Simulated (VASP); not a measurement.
# SiC in VASP: single point with LDA

Aim: the single point of SiC with LDA.

All numbers are computed with VASP 6.6.1; they aren't measurements. Logs are shortened: lines on timing, memory, paths and dates and some standing lists are left out, and cuts for length are marked.

## 1. The cell of the first run

The cell holds a sheet with vacuum, 2 atoms: a = 3.067 Å, b = 3.067 Å, c = 23.800 Å, α = 90.00°, β = 90.00°, γ = 120.00°.

## 2. Single point, LDA

File INCAR:

```
  ALGO = Normal
  DIPOL = 0.5 0.5 0.294
  EDIFF = 1E-6
  ENCUT = 520
  GGA = CA
  GGA_COMPAT = False
  IDIPOL = 3
  ISIF = 2
  ISMEAR = 0
  LASPH = True
  LCHARG = False
  LDIPOL = True
  LREAL = False
  LWAVE = False
  NBANDS = 11
  NELM = 120
  NELMDL = -8
  PREC = Accurate
  SIGMA = 0.03
```

File KPOINTS:

```
k-points
0
Gamma
  12 12 1
```

File POSCAR:

```
SiC
1.0
    3.0665695329      0.0000000000      0.0000000000
   -1.5332847665      2.6557271180      0.0000000000
    0.0000000000      0.0000000000     23.8000000000
Si C
1 1
Direct
    0.3333333333      0.6666666667      0.2941176471
    0.6666666667      0.3333333333      0.2941176471
```

Potentials or basis: VASP PAW LDA potentials, release 64 (Si, C).

Launch:

```bash
$ cat potpaw_LDA.64/Si/POTCAR potpaw_LDA.64/C/POTCAR > POTCAR
$ mpirun -np 1 vasp_std > vasp.out
```

OUTCAR:

```text
EDIFF = 1E-6
   ENCUT = 520
   GGA = CA
   ISIF = 2
   ISMEAR = 0
   LASPH = True
   LREAL = False
   NELM = 120
   NELMDL = -8
   PREC = Accurate

 ion  position               nearest neighbor table
   1  0.333  0.667  0.294-   2 1.77   2 1.77   2 1.77
   2  0.667  0.333  0.294-   1 1.77   1 1.77   1 1.77

  LATTYP: Found a hexagonal cell.
 ALAT       =     3.0665695329
 C/A-ratio  =     7.7611153912

  Lattice vectors:

 A1 = (   3.0665695329,   0.0000000000,   0.0000000000)
 A2 = (  -1.5332847665,   2.6557271180,   0.0000000000)
 A3 = (   0.0000000000,   0.0000000000,  23.8000000000)

Analysis of symmetry for initial positions (statically):
=====================================================================
 Subroutine PRICEL returns:
 Original cell was already a primitive cell.

 Routine SETGRP: Setting up the symmetry group for a
 hexagonal supercell.

 Subroutine GETGRP returns: Found 12 space group operations
 (whereof  6 operations were pure point group operations)
 out of a pool of 24 trial point group operations.

The static configuration has the point symmetry C_3v.
 The point group associated with its full space group is D_3h.

Analysis of symmetry for dynamics (positions and initial velocities):
=====================================================================
 Subroutine PRICEL returns:
 Original cell was already a primitive cell.

 Routine SETGRP: Setting up the symmetry group for a
 hexagonal supercell.

 Subroutine GETGRP returns: Found 12 space group operations
 (whereof  6 operations were pure point group operations)
 out of a pool of 24 trial point group operations.

The dynamic configuration has the point symmetry C_3v.
 The point group associated with its full space group is D_3h.

 Subroutine INISYM returns: Found 12 space group operations
 (whereof  6 operations are pure point group operations),
 and found     1 'primitive' translations

----------------------------------------------------------------------------------------

                                     Primitive cell

  volume of cell :     193.8265

  direct lattice vectors                    reciprocal lattice vectors
     3.066569533  0.000000000  0.000000000     0.326097285  0.188272355  0.000000000
    -1.533284767  2.655727118  0.000000000     0.000000000  0.376544711  0.000000000
     0.000000000  0.000000000 23.800000000     0.000000000  0.000000000  0.042016807

  length of vectors
     3.066569533  3.066569533 23.800000000     0.376544711  0.376544711  0.042016807

  position of ions in fractional coordinates (direct lattice)
     0.333333333  0.666666667  0.294117647
     0.666666667  0.333333333  0.294117647

  ion indices of the primitive-cell ions
   primitive index   ion index
                 1           1
                 2           2

----------------------------------------------------------------------------------------

 KPOINTS: k-points

Automatic generation of k-mesh.
 Grid dimensions read from file:
 generate k-points for:   12   12    1

 Generating k-lattice:

  Cartesian coordinates                     Fractional coordinates (reciprocal lattice)
     0.027174774  0.015689363  0.000000000     0.083333333  0.000000000  0.000000000
     0.000000000  0.031378726  0.000000000     0.000000000  0.083333333  0.000000000
     0.000000000  0.000000000  0.042016807     0.000000000  0.000000000  1.000000000

  Length of vectors
     0.031378726  0.031378726  0.042016807

  Shift w.r.t. Gamma in fractional coordinates (k-lattice)
     0.000000000  0.000000000  0.000000000

 Subroutine IBZKPT returns following result:
 ===========================================

 Found     19 irreducible k-points:

 Following reciprocal coordinates:
            Coordinates               Weight
  0.000000  0.000000  0.000000      1.000000
  0.083333  0.000000  0.000000      6.000000
  0.166667  0.000000  0.000000      6.000000
  0.250000  0.000000  0.000000      6.000000
  0.333333  0.000000  0.000000      6.000000
  0.416667  0.000000  0.000000      6.000000
[... 11 lines left out ...]
  0.333333  0.250000  0.000000     12.000000
  0.333333  0.333333  0.000000      2.000000
   k-points           NKPTS =     19   k-points in BZ     NKDIM =     19   number of bands    NBANDS=     11
   number of dos      NEDOS =    301   number of ions     NIONS =      2
   total plane-waves  NPLWV = 103680
   dimension x,y,z NGX =    24 NGY =   24 NGZ =  180
   dimension x,y,z NGXF=    48 NGYF=   48 NGZF=  360
   ions per type =               1   1
   NGX,Y,Z   is equivalent  to a cutoff of  13.01, 13.01, 12.57 a.u.
   NGXF,Y,Z  is equivalent  to a cutoff of  26.02, 26.02, 25.15 a.u.
 SYSTEM =  unknown system
   PREC   = accura    normal or accurate (medium, high low for compatibility)
   ISTART =      0    job   : 0-new  1-cont  2-samecut
   ICHARG =      2    charge: 1-file 2-atom 10-const
   ISPIN  =      1    spin polarized calculation?
   LNONCOLLINEAR =      F non collinear calculations
   LSORBIT =      F    spin-orbit coupling
   LASPH  =      T    aspherical Exc in radial PAW
   ENCUT  =  520.0 eV  38.22 Ry    6.18 a.u.   5.70  5.70 44.25*2*pi/ulx,y,z
   NELM   =    120;   NELMIN=  2; NELMDL= -8     # of ELM steps
   EDIFF  = 0.1E-05   stopping-criterion for ELM
   LREAL  =      F    real-space projection
   EDIFFG = 0.1E-04   stopping-criterion for IOM
   NSW    =      0    number of steps for IOM
   IBRION =     -1    ionic relax: 0-MD 1-quasi-New 2-CG
   NFREE  =      0    steps in history (QN), initial steepest desc. (CG)
   ISIF   =      2    stress and relaxation
   ISYM   =      2    0-nonsym 1-usesym 2-fastsym
   POTIM  = 0.5000    time-step for ionic-motion
   TEBEG  =    0.0;   TEEND  =   0.0 temperature during run
   PSTRESS=    0.0 pullay stress
   NELECT =       8.0000    total number of electrons
   NUPDOWN=      -1.0000    fix difference up-down
   EMIN   =  10.00;   EMAX   =-10.00  energy-range for DOS
   EFERMI =   0.00;   METHOD = LEGACY
   ISMEAR =     0;   SIGMA  =   0.03  broadening in eV -4-tet -1-fermi 0-gaus
   EFERMI_NEDOS =   21; number of points for ismear=-14 and -15
   IALGO  =     38    algorithm
   IMIX   =      4    mixing-type and parameters
     AMIX     =   0.40;   BMIX     =  1.00
     AMIX_MAG =   1.60;   BMIX_MAG =  1.00
  volume/ion in A,a.u.               =      96.91       654.00
  Fermi-wavevector in a.u.,A,eV,Ry     =   0.565762  1.069135  4.355043  0.320087
  Thomas-Fermi vector in A             =   1.603876
   LORBIT       =      0    0 simple, 1 ext, 2 COOP (PROOUT), +10 PAW based schemes
   GGA     = CA    functional components
   LHFCALC =     F    Hartree Fock is set to
   AEXX    =    0.0000 exact exchange contribution
   IVDW    =     0    specifies the selected vdW correction
   LEPSILON=     F    determine dielectric tensor
   LRPA    =     F    only Hartree local field effects (RPA)
 non-spin polarized calculation
 Gauss-broadening in eV      SIGMA  =   0.03
  energy-cutoff  :      520.00
  volume of cell :      193.83
 maximum number of plane-waves:      5260
 NGX is ok and might be reduce to    24

 dipolmoment           0.000000      0.000000     -0.000001 electrons x Angstroem

 number of electron       7.9999999 magnetization

 dipolmoment           0.000000      0.000000      0.000006 electrons x Angstroem

 Free energy of the ion-electron system (eV)
  ---------------------------------------------------
  ext. energy  EPLUGINS =         0.00000000
  ---------------------------------------------------
  free energy    TOTEN  =       -15.34848701 eV

  energy without entropy =      -15.34848701  energy(sigma->0) =      -15.34848701

 E-fermi :  -3.6501     XC(G=0):  -1.8960

 val. band max:       -3.8455588570   @ k =   0.3333   0.3333   0.0000
 cond. band min:      -1.3272612807   @ k =   0.5000   0.0000   0.0000
 fundamental gap:      2.5182975763
 Fermi energy:        -3.6501063750

 k-point     1 :       0.0000    0.0000    0.0000
  band No.  band energies     occupation
      1     -17.5257      2.00000
      2      -7.7196      2.00000
      3      -5.1415      2.00000
      4      -5.1415      2.00000
      5      -0.7312      0.00000
      6       1.0843      0.00000
      7       1.4335      0.00000
      8       2.0125      0.00000
      9       2.0395      0.00000
     10       3.0764      0.00000
     11       3.3998      0.00000

 k-point     2 :       0.0833    0.0000    0.0000
  band No.  band energies     occupation
      1     -17.4087      2.00000
      2      -7.5971      2.00000
      3      -5.6315      2.00000
      4      -5.2790      2.00000
      5      -0.5505      0.00000
      6       1.2137      0.00000
      7       1.5834      0.00000
      8       2.1491      0.00000
      9       2.1974      0.00000
     10       3.1702      0.00000
     11       3.5866      0.00000

 k-point     3 :       0.1667    0.0000    0.0000
  band No.  band energies     occupation
      1     -17.0613      2.00000
      2      -7.2335      2.00000
      3      -6.8229      2.00000
      4      -5.6193      2.00000
      5      -0.1163      0.00000
      6       1.5665      0.00000
      7       2.0075      0.00000
      8       2.3585      0.00000
      9       2.5314      0.00000
     10       2.9701      0.00000
     11       3.5972      0.00000

 k-point     4 :       0.2500    0.0000    0.0000
  band No.  band energies     occupation
      1     -16.4965      2.00000
      2      -8.3051      2.00000
      3      -6.6432      2.00000
      4      -6.0217      2.00000
      5       0.3513      0.00000
      6       1.7009      0.00000
      7       1.9468      0.00000
      8       2.7997      0.00000
      9       2.8732      0.00000
     10       3.5664      0.00000
     11       3.5915      0.00000

 k-point     5 :       0.3333    0.0000    0.0000
  band No.  band energies     occupation
      1     -15.7477      2.00000
      2      -9.8156      2.00000
      3      -6.3723      2.00000
      4      -5.8650      2.00000
      5       0.3987      0.00000
      6       0.5969      0.00000
      7       2.2938      0.00000
      8       3.5992      0.00000
      9       3.8266      0.00000
     10       4.4457      0.00000
     11       4.5906      0.00000
[... 141 lines left out ...]
 k-point    16 :       0.4167    0.1667    0.0000
  band No.  band energies     occupation
      1     -14.2050      2.00000
      2     -11.4963      2.00000
      3      -8.1378      2.00000
      4      -4.2856      2.00000
      5      -1.2194      0.00000
      6       1.8486      0.00000
      7       4.2901      0.00000
      8       4.4170      0.00000
      9       5.9180      0.00000
     10       6.8598      0.00000
     11       7.1703      0.00000

 k-point    17 :       0.2500    0.2500    0.0000
  band No.  band energies     occupation
      1     -14.7022      2.00000
      2     -10.5030      2.00000
      3      -8.5538      2.00000
      4      -4.7738      2.00000
      5      -0.3987      0.00000
      6       2.5100      0.00000
      7       3.7541      0.00000
      8       3.9162      0.00000
      9       5.3782      0.00000
     10       5.3891      0.00000
     11       5.7283      0.00000

 k-point    18 :       0.3333    0.2500    0.0000
  band No.  band energies     occupation
      1     -14.0742      2.00000
      2     -11.1118      2.00000
      3      -9.0832      2.00000
      4      -4.1225      2.00000
      5      -1.0870      0.00000
      6       2.9766      0.00000
      7       3.3869      0.00000
      8       4.5130      0.00000
      9       6.4309      0.00000
     10       6.7142      0.00000
     11       6.9759      0.00000

 k-point    19 :       0.3333    0.3333    0.0000
  band No.  band energies     occupation
      1     -13.8221      2.00000
      2     -11.0911      2.00000
      3      -9.6048      2.00000
      4      -3.8456      2.00000
      5      -1.2599      0.00000
      6       2.9576      0.00000
      7       3.4617      0.00000
      8       4.9337      0.00000
      9       6.8486      0.00000
     10       7.8879      0.00000
     11       7.9594      0.00000

------------------------ aborting loop because EDIFF is reached ----------------------------------------

 vacuum level on the upper side and lower side of the slab       (xc-potential included)        -0.008        -0.008

  FORCE on cell =-STRESS in cart. coord.  units (eV):
  Direction    XX          YY          ZZ          XY          YZ          ZX
  --------------------------------------------------------------------------------------
  -------------------------------------------------------------------------------------
  Total        0.0490037      0.0490037     -0.0067680     -0.0000000      0.0000000      0.0000000
  in kB        0.4050666      0.4050666     -0.0559442     -0.0000000      0.0000000      0.0000000
  external PRESSURE =       0.2513963 kB  Pullay stress =       0.0000000 kB

 VOLUME and BASIS-vectors are now :
 -----------------------------------------------------------------------------
  energy-cutoff  :      520.00
  volume of cell :      193.83
      direct lattice vectors                 reciprocal lattice vectors
     3.066569533  0.000000000  0.000000000     0.326097285  0.188272355  0.000000000
    -1.533284767  2.655727118  0.000000000     0.000000000  0.376544711  0.000000000
     0.000000000  0.000000000 23.800000000     0.000000000  0.000000000  0.042016807

 POSITION                                       TOTAL-FORCE (eV/Angst)
 -----------------------------------------------------------------------------------
     -0.00000      1.77048      7.00000        -0.000000      0.000000     -0.000000
      1.53328      0.88524      7.00000         0.000000     -0.000000      0.000000
 -----------------------------------------------------------------------------------
    total drift:                                0.000000     -0.000000      0.000059

  FREE ENERGIE OF THE ION-ELECTRON SYSTEM (eV)
  ---------------------------------------------------
  free  energy   TOTEN  =       -15.3484870149 eV

  energy  without entropy=      -15.3484870149  energy(sigma->0) =      -15.34848701

 vacuum level on the upper side and lower side of the slab         1.417         1.417
```

Wall time 2.1 min (1 thread of AMD EPYC, shared host); peak memory 0.22 GiB.

Results:

```yaml
Free_energy: -15.3485 eV
Band_gap_on_the_k_mesh: 2.52 eV (least direct gap 2.59 eV)
```
